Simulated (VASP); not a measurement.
A run of VASP 6.6.1 is set up as follows.

INCAR

```
SYSTEM = Al3B2As
PREC     = Accurate       ! precision mode
ENCUT    = 520            ! plane-wave cutoff, eV
EDIFF    = 1E-6           ! SCF threshold, eV
ISMEAR   = 0              ! smearing method
SIGMA    = 0.1            ! smearing width, eV
LREAL    = .FALSE.        ! projectors in reciprocal space
LASPH    = .TRUE.         ! aspherical terms in the spheres
NELM     = 60             ! most SCF steps
ALGO     = Normal         ! electronic algorithm
ISIF     = 2              ! what is computed and relaxed
LWAVE    = .FALSE.        ! write WAVECAR
LCHARG   = .FALSE.        ! write CHGCAR
GGA      = PE             ! functional
NBANDS   = 19             ! bands
```

The input KPOINTS:

```
Automatic mesh
0
G
  6 6 4
  0 0 0
```

File POSCAR:

```
Al3B2As
1.0
    1.6592214603     -6.7821298521      0.0000000000
    1.6592214603      6.7821298521      0.0000000000
    0.0000000000      0.0000000000      3.9388614527
Al B As
3 2 1
Direct
    0.1597760883      0.8402239117      0.0000000000
    0.8402239117      0.1597760883      0.0000000000
    0.0000000000      0.0000000000      0.5000000000
    0.0000000000      0.5000000000      0.5000000000
    0.5000000000      0.0000000000      0.5000000000
    0.5000000000      0.5000000000      0.0000000000
```

Potentials or basis: VASP PAW PBE potentials, release 64 (Al, B, As).

The run is started by

```console
$ cat potpaw_PBE.64/Al/POTCAR potpaw_PBE.64/B/POTCAR potpaw_PBE.64/As/POTCAR > POTCAR
$ mpirun -np 1 vasp_std > vasp.out
```

(1) What does it give for the pressure?

(2) Estimate the largest force.

Answers

(1) 0.1 GPa.

(2) 0.005 eV/Å.

Caveat: the k points lie up to 0.40 Å⁻¹ apart, too coarse for converged energies and pressures of a metal.

Time and hardware: the PBE single point behind this (6 atoms in its input) took 61 s of wall time on one MPI rank of Intel Xeon 6975P-C (Granite Rapids). The host was shared with other jobs.
